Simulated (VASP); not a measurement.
Crystal: Lu3Au.

```xyz
4
Lattice="0.0000 3.7045 3.7045 3.7045 0.0000 3.7045 3.7045 3.7045 0.0000" Properties=species:S:1:pos:R:3 pbc="T T T"
Lu    1.8523    1.8523    1.8523
Lu    5.5568    5.5568    5.5568
Lu    3.7045    3.7045    3.7045
Au    0.0000    0.0000    0.0000
```

The cell was generated, and may not be a known phase.

```yaml
Program: VASP 6.6.1
Task: relaxation of cell and atoms
Functional: PBE
Potentials_or_basis: VASP PAW PBE potentials, release 64 (Lu, Au)
Cutoff: 600 eV
k_mesh: 12 × 12 × 12
Occupations: gaussian, width 0.1 eV
Spin: no spin polarisation
```

At the start: pressure -1.4 GPa; volume 25.42 Å³/atom.

How do energy, volume and symmetry change on relaxing?

Over 3 steps the energy falls by 2.7 meV/atom and the volume is 24.78 Å³/atom (-2.5 %); space group Fm-3m (No. 225, to 0.1 Å) before and after.

The path:
| step | energy change (eV) | largest force (eV/Å) | pressure (GPa) | volume (Å³) |
| --- | --- | --- | --- | --- |
| 1 | 0.0000 | 0.0000 | -1.37 | 101.68 |
| 2 | -0.0097 | 0.0000 | 0.23 | 98.52 |
| 3 | -0.0107 | 0.0000 | 0.06 | 99.12 |

Final structure:
```
Lu Au
1.0
     0.00000    3.67314    3.67314
     3.67314    0.00000    3.67314
     3.67314    3.67314    0.00000
Lu Au
3 1
Cartesian
  1.8366 1.8366 1.8366
  5.5097 5.5097 5.5097
  3.6731 3.6731 3.6731
  0.0000 0.0000 0.0000
```

Timing: the PBE cell relaxation behind this (4 atoms in its input) took 40 min on one MPI rank of virtual AMD Turin. Launch command: `mpirun -np 1 vasp_std > vasp.out`. The host was shared, so the time is rough.
